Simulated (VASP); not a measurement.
Write the native input for VASP 6.6.1 that does the following.

| Quantity | Value |
| --- | --- |
| Task | single point |
| Functional | r2SCAN |
| Potentials or basis | VASP PAW PBE potentials, release 64 (Y_sv, Hg) |
| Cutoff | 520 eV |
| k mesh | 6 × 6 × 5 |
| Occupations | fermi-dirac, width 0.05 eV |
| Spin | no spin polarisation |
| Dipole correction | no |
| Further INCAR settings | ALGO = Normal; EDIFF = 1e-06; NBANDS = 18 |

The system is YHg.

```xyz
2
Lattice="3.6296 0.0154 -0.0156 0.0154 3.6202 -0.0272 -0.0156 -0.0272 3.7224" Properties=species:S:1:pos:R:3 pbc="T T T"
Y     1.9048    1.7813    1.8593
Hg    3.6020    0.0707   -0.0010
```

These files were run (other wordings do the same):

POSCAR

```
YHg
1.0
    3.6295600000      0.0154400000     -0.0156200000
    0.0154400000      3.6201700000     -0.0271500000
   -0.0156200000     -0.0271500000      3.7223900000
Y Hg
1 1
Direct
    0.5248700000      0.4935900000      0.5053000000
    0.9923478984      0.0153246660      0.0040154094
```

INCAR.step1

```
SYSTEM = YHg
PREC = Accurate
ENCUT = 520
ISMEAR = -1
SIGMA = 0.05
LREAL = .FALSE.
LASPH = .TRUE.
NELM = 100
NBANDS = 18
GGA = PE
ALGO = Normal
EDIFF = 1E-4
LWAVE = .TRUE.
LCHARG = .FALSE.
```

INCAR.step2

```
SYSTEM = YHg
PREC = Accurate
ENCUT = 520
EDIFF = 1E-6
ISMEAR = -1
SIGMA = 0.05
LREAL = .FALSE.
LASPH = .TRUE.
NELM = 100
ALGO = Normal
ISIF = 2
LWAVE = .FALSE.
LCHARG = .FALSE.
METAGGA = R2SCAN
LMIXTAU = .TRUE.
NBANDS = 18
ISTART = 1
```

KPOINTS

```
Automatic mesh
0
G
  6 6 5
  0 0 0
```

Potentials or basis: VASP PAW PBE potentials, release 64 (Y_sv, Hg).

Run with:

```console
$ cat potpaw_PBE.64/Y_sv/POTCAR potpaw_PBE.64/Hg/POTCAR > POTCAR
$ cp INCAR.step1 INCAR
$ mpirun -np 1 vasp_std > vasp.out
$ cp INCAR.step2 INCAR
$ mpirun -np 1 vasp_std > vasp.out
```

Results of the run:

```json
{"Pressure": "3.6 GPa", "Largest force": "0.407 eV/Å"}
```

Caveat: the PAW data sets were made with another functional, which shifts forces and pressure a little.

It took 6 min on 1 thread of Oxide Virtual Turin-like Processor (shared host), peak memory 0.22 GiB.
